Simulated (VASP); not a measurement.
Write the native input for VASP 6.6.1 that does the following.

```
Task                   : single point
Functional             : PBE
Potentials or basis    : VASP PAW PBE potentials, release 64 (Mg, Te, O)
Cutoff                 : 600 eV
k mesh                 : 4 × 4 × 4
Occupations            : gaussian, width 0.15 eV
Spin                   : no spin polarisation
Dipole correction      : no
Further INCAR settings : ALGO = Normal; EDIFF = 1e-06; NBANDS = 21
```

The structure of Mg3Te2O lies in POSCAR:

```
Mg3Te2O
1.0
   -1.8399463199      2.7779211185      6.0924957966
    1.8399463199     -2.7779211185      6.0924957966
    1.8399463199      2.7779211185     -6.0924957966
Mg Te O
3 2 1
Direct
    0.8852967521      0.3852967521      0.5000000000
    0.1147032479      0.6147032479      0.5000000000
    0.5000000000      0.0000000000      0.5000000000
    0.6739773146      0.6739773146      0.0000000000
    0.3260226854      0.3260226854      0.0000000000
    0.0000000000      0.0000000000      0.0000000000
```

The input as run:

INCAR

```
SYSTEM = Mg3Te2O
PREC = Accurate ; ENCUT = 600
EDIFF = 1E-6 ; ISMEAR = 0
SIGMA = 0.15 ; LREAL = .False.
LASPH = .True. ; NELM = 120
ALGO = Normal ; ISIF = 2
LWAVE = .False. ; LCHARG = .False.
GGA = PE ; NBANDS = 21
GGA_COMPAT = .False.
```

KPOINTS

```
Automatic mesh
0
Gamma
  4 4 4
  0 0 0
```

Potentials or basis: VASP PAW PBE potentials, release 64 (Mg, Te, O).

Launch:

```sh
$ cat potpaw_PBE.64/Mg/POTCAR potpaw_PBE.64/Te/POTCAR potpaw_PBE.64/O/POTCAR > POTCAR
$ mpirun -np 1 vasp_std > vasp.out
```

It gave:

```
Pressure               : 0.1 GPa
Largest force          : 0.030 eV/Å
Band gap on the k mesh : zero (bands 12 and 13 overlap by 0.14 eV)
```

Caveat: the k points lie up to 0.45 Å⁻¹ apart; semilocal functionals underestimate gaps, and a narrow one can read as zero; spin-orbit coupling is left out, which moves the levels of the heavy elements.

Wall time 110 s on 1 thread of Intel Xeon 8481C (shared host), peak memory 0.45 GiB.
